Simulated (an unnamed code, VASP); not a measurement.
## One calculation of WC, two programs

```
W C
1.0
     2.95126    0.00000    0.00000
    -1.47563    2.46795    0.00000
     0.00000    0.00000    2.82900
W C
1 1
Direct
  0.00000 0.00000 0.00000
  0.66667 0.33333 0.50000
```

Change from the starting cell: strain +0.0175 x Voigt [1, -1, 0, 0, 0, 0], atoms carried along.

Alike in both runs: task single point; functional PBEsol; k mesh 18 × 18 × 16; occupations gaussian, width 0.15 eV; no spin polarisation.

|  | VASP | unnamed code |
| --- | --- | --- |
| version | VASP 6.6.1 | unnamed code |
| potentials or method | VASP PAW PBE potentials, release 64 (W_sv, C) | scalar-relativistic, plane waves, PAW |
| plane-wave cutoff (eV) | 520 | 420 |
| valence electrons in the cell | 18 | 18 |

The unnamed code gave:

- gap on the k mesh at the Fermi level (eV): none
- pressure (GPa): -0.4
- traceless stress, the component that is largest in VASP (GPa): 8.88
- rms of the force components (eV/Å): 0.121

Q: Estimate VASP's values.

A: gap on the k mesh at the Fermi level (eV): none; pressure (GPa): 0.9; traceless stress, the component that is largest in VASP (GPa): 8.81; rms of the force components (eV/Å): 0.124.

VASP's potentials were made for PBE, not for PBEsol. Atom by atom the forces differ by 0.003 eV/Å (rms over components). A gap of «none» marks a metal or a gap that the smearing closes. The functional is the same, so the differences come from potentials, cutoffs and numerics.

Neither program's run includes spin-orbit coupling.

Run times:

- unnamed code: 21 s of wall time on 1 thread of an Arm Neoverse V1, started by `dft run input.yaml --threads 1 --pin off --max-ram 2560MiB --backend cpu --events-out ev --progress --plain --runs-dir out`.

Each run was timed once on a shared host, so it is rough. A time includes anything else that the run computed. The unnamed code was a development build.
